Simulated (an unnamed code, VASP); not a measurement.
## Al in VASP and in the unnamed code

```
Al
1.0
    -1.51005    1.70283    1.60644
     1.51005   -1.70283    1.60644
     1.51005    1.70283   -1.60644
Al
1
Direct
  0.00000 0.00000 0.00000
```

Change from the starting cell: strain -0.0600 x Voigt [1, -1, 0, 0, 0, 0], atoms carried along.

Alike in both runs: task single point; functional PBEsol; k mesh 26 × 26 × 26; occupations gaussian, width 0.15 eV; no spin polarisation.

```csv
,VASP,unnamed code
version,VASP 6.6.1,unnamed code
potentials or method,"VASP PAW PBE potentials, release 64 (Al)","scalar-relativistic, plane waves, PAW"
plane-wave cutoff (eV),520,420
valence electrons in the cell,3,3
```

|  | VASP | unnamed code | unnamed code less VASP |
| --- | --- | --- | --- |
| gap on the k mesh at the Fermi level (eV) | none | none | - |
| pressure (GPa) | 0.2 | 0.1 | -0.07 |
| traceless stress, the component that is largest in VASP (GPa) | 2.15 | 2.14 | -0.005 |

VASP's potentials were made for PBE, not for PBEsol. A gap of «none» marks a metal or a gap that the smearing closes.

Run times:

- unnamed code: 15 s of wall time on 1 thread of an Arm Neoverse V1, started by `dft run input.yaml --threads 1 --pin off --max-ram 2560MiB --backend cpu --events-out ev --progress --plain --runs-dir out`.

Each run was timed once on a host shared with other jobs, which can slow it. A run may also have computed things that aren't shown. The unnamed code was a development build.
